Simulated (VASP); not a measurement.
A run of VASP 6.6.1 is set up as follows.

INCAR

```
SYSTEM = Cr
ALGO = Fast
EDIFF = 1E-6
ENCUT = 520
GGA = PE
ISIF = 2
ISMEAR = 0
LASPH = .TRUE.
LCHARG = .TRUE.
LELF = .TRUE.
LREAL = .FALSE.
LVHAR = .TRUE.
LWAVE = .FALSE.
NBANDS = 19
NELM = 100
PREC = Accurate
SIGMA = 0.15
```

Contents of KPOINTS:

```
k-points
0
G
  22 22 12
  0 0 0
```

Contents of POSCAR:

```
Cr
1.0
    1.1470505050     -2.4670251200      0.0000000000
    1.1470505050      2.4670251200      0.0000000000
    0.0000000000      0.0000000000      4.0643107400
Cr
2
Direct
    0.1294674200      0.8705325800      0.7500000000
    0.8705325800      0.1294674200      0.2500000000
```

Potentials or basis: VASP PAW PBE potentials, release 64 (Cr_pv).

Command:

```bash
$ cat potpaw_PBE.64/Cr_pv/POTCAR > POTCAR
$ mpirun -np 1 vasp_std > vasp.out
```

Q: Estimate the pressure.

A: 7.3 GPa.

Q: What does it give for the band gap on the k mesh?

A: Zero (band 12 reaches 11.32 eV, above the bottom of band 13 at 10.60 eV).

Q: Estimate the largest force.

A: 0.162 eV/Å.

Stress tensor (GPa, compression positive):
```
 7.07  0.00  0.00
 0.00  4.13  0.00
 0.00  0.00 10.59
```

Caveat: the run has no spin polarisation. Spin polarisation is off, so any magnetic state and its effect on volume and gap are missing.

Time and hardware: the PBE single point behind this (2 atoms in its input) took 3.5 min of wall time on one MPI rank of Intel Xeon 6975P-C (Granite Rapids). The host was shared with other jobs.
